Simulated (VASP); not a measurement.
Ta4C3: single point with PBEsol

Crystal: Ta4C3.

```xyz
7
Lattice="1.5516 0.8958 10.1645 -1.5516 0.8958 10.1645 0.0000 -1.7917 10.1645" Properties=species:S:1:pos:R:3 pbc="T T T"
Ta    0.0000    0.0000   11.3854
Ta    0.0000    0.0000   19.0420
Ta    0.0000    0.0000    6.3920
Ta    0.0000    0.0000   24.1740
C     0.0000    0.0000   15.3259
C     0.0000    0.0000   30.3721
C     0.0000    0.0000    2.5779
```

This cell differs from its parent crystal: atom 4 (Ta) moved -0.050 Å along Cartesian [0 0 1].

```json
{"Program": "VASP 6.6.1", "Task": "single point", "Functional": "PBEsol", "Potentials or basis": "VASP PAW PBE potentials, release 64 (Ta_pv, C)", "Cutoff": "520 eV", "k mesh": "12 × 12 × 12", "Occupations": "gaussian, width 0.15 eV", "Spin": "no spin polarisation"}
```

```yaml
Pressure: 0.6 GPa
Largest_force: 1.102 eV/Å
Band_gap_on_the_k_mesh: zero (bands 28 and 29 overlap by 0.21 eV)
```

Forces in eV/Å, atoms in the order of the input:
```
Ta   0.000  0.000 -0.126
Ta   0.000  0.000 -0.115
Ta   0.000  0.000 -0.154
Ta   0.000  0.000  1.102
C    0.000  0.000 -0.347
C    0.000  0.000  0.000
C    0.000  0.000 -0.360
```

Stress tensor (GPa, compression positive):
```
0.72 0.00 0.00
0.00 0.72 0.00
0.00 0.00 0.48
```

Levels at points of the mesh, in eV from the Fermi level:
```csv
k point,band 24,band 25,band 26,band 27,band 28,band 29,band 30,band 31,band 32,band 33
"(0.00, 0.00, 0.00)",-2.55,-2.39,-0.79,-0.47,-0.47,0.69,0.69,1.30,1.30,1.40
"(0.50, 0.00, 0.00)",-3.51,-2.32,-1.81,-0.62,-0.28,1.52,2.14,2.18,3.53,3.76
"(0.50, 0.50, 0.00)",-3.73,-2.51,-1.76,-0.63,-0.06,0.88,2.60,2.83,3.41,3.59
"(0.50, 0.50, 0.50)",-2.45,-1.54,-1.49,-0.49,-0.49,0.61,0.61,0.90,0.90,1.51
```

It took 57 min on 1 thread of Intel(R) Xeon(R) 6975P-C (Granite Rapids), on a shared host, peak memory 1.2 GiB.

Caveat: the cell differs from its parent crystal (atom 4 (Ta) moved -0.050 Å along Cartesian [0 0 1]); the PAW data sets were made with another functional, which shifts forces and pressure a little; spin-orbit coupling is left out, which moves the levels of the heavy elements.
